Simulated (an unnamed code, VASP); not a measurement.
PbS: VASP beside the unnamed code

The input INCAR:

```
  PREC = Accurate
  ENCUT = 520
  EDIFF = 1E-7
  ISMEAR = 0
  SIGMA = 0.03
  LREAL = F
  LASPH = T
  NELM = 80
  ALGO = Normal
  ISIF = 2
  LWAVE = F
  LCHARG = F
  GGA = PE
  IVDW = 12
  NBANDS = 50
```

KPOINTS

```
Automatic mesh
0
Gamma
  8 8 3
```

POSCAR

```
PbS
1.0
   -2.9671314639     -2.9671314639      0.0000000000
    2.9671314639     -2.9671314639      0.0000000000
    0.0000000000      0.0000000000     12.8685258554
Pb S
4 4
Direct
    0.5000000000      0.5000000000      0.1152863777
    0.0000000000      0.0000000000      0.3458591330
    0.5000000000      0.5000000000      0.5764318884
    0.0000000000      0.0000000000      0.8070046437
    0.0000000000      0.0000000000      0.1152863777
    0.5000000000      0.5000000000      0.3458591330
    0.0000000000      0.0000000000      0.5764318884
    0.5000000000      0.5000000000      0.8070046437
```

Input for the unnamed code:

```yaml
crystal:
  lattice:
    - [-2.9671314639, -2.9671314639, 0.0]
    - [2.9671314639, -2.9671314639, 0.0]
    - [0.0, 0.0, 12.8685258554]
  atoms:
    - { symbol: Pb, position: [0.5, 0.5, 0.1152863777] }
    - { symbol: Pb, position: [0.0, 0.0, 0.345859133] }
    - { symbol: Pb, position: [0.5, 0.5, 0.5764318884] }
    - { symbol: Pb, position: [0.0, 0.0, 0.8070046437] }
    - { symbol: S, position: [0.0, 0.0, 0.1152863777] }
    - { symbol: S, position: [0.5, 0.5, 0.345859133] }
    - { symbol: S, position: [0.0, 0.0, 0.5764318884] }
    - { symbol: S, position: [0.5, 0.5, 0.8070046437] }
basis:
  ecutwfc: 420
kpoints:
  mp_grid: { grid: [8, 8, 3] }
hamiltonian:
  xc: pbe
  dispersion: d3bj
scf:
  occupations: { method: gaussian, width: 0.03 }
output:
  forces: true
  stress: true
  eigenvalues: true
```

Alike in both runs: task single point; functional PBE; dispersion D3(BJ); k mesh 8 × 8 × 3; occupations gaussian, width 0.03 eV; no spin polarisation.

|  | VASP | unnamed code |
| --- | --- | --- |
| version | VASP 6.6.1 | unnamed code |
| potentials or method | VASP PAW PBE potentials, release 64 (Pb_d, S) | scalar-relativistic, plane waves, PAW |
| plane-wave cutoff (eV) | 520 | 420 |
| valence electrons in the cell | 80 | 80 |

|  | VASP | unnamed code | unnamed code less VASP |
| --- | --- | --- | --- |
| gap on the k mesh at the Fermi level (eV) | 0.78 | 0.78 | -0.003 |
| least direct gap on the mesh (eV) | 0.78 | 0.78 | -0.003 |
| pressure (GPa) | -1.5 | -1.4 | +0.06 |
| traceless stress, the component that is largest in VASP (GPa) | -1.72 | -1.71 | +0.004 |
| rms of the force components (eV/Å) | 0.140 | 0.140 | -0.0004 |

Atom by atom the forces differ by 0.001 eV/Å (rms over components).

Neither program's run includes spin-orbit coupling.

Cost of the runs:

|  | VASP | unnamed code |
| --- | --- | --- |
| wall time | not given | 7.9 s |
| run on | 1 core | 2 threads |
| processor | Intel Xeon Platinum 8488C (Sapphire Rapids) | Intel Xeon at 2.8 GHz (Skylake/Cascade Lake) |
| launch command | `mpirun -np 1 vasp_std > vasp.out` | `dft run input.yaml --threads 2 --pin off --max-ram 5120MiB --backend cpu --events-out ev --progress --plain --runs-dir out` |

Each time is that of a single run on a shared host, so it is rough. A time includes anything else that the run computed. The unnamed code was a development build.
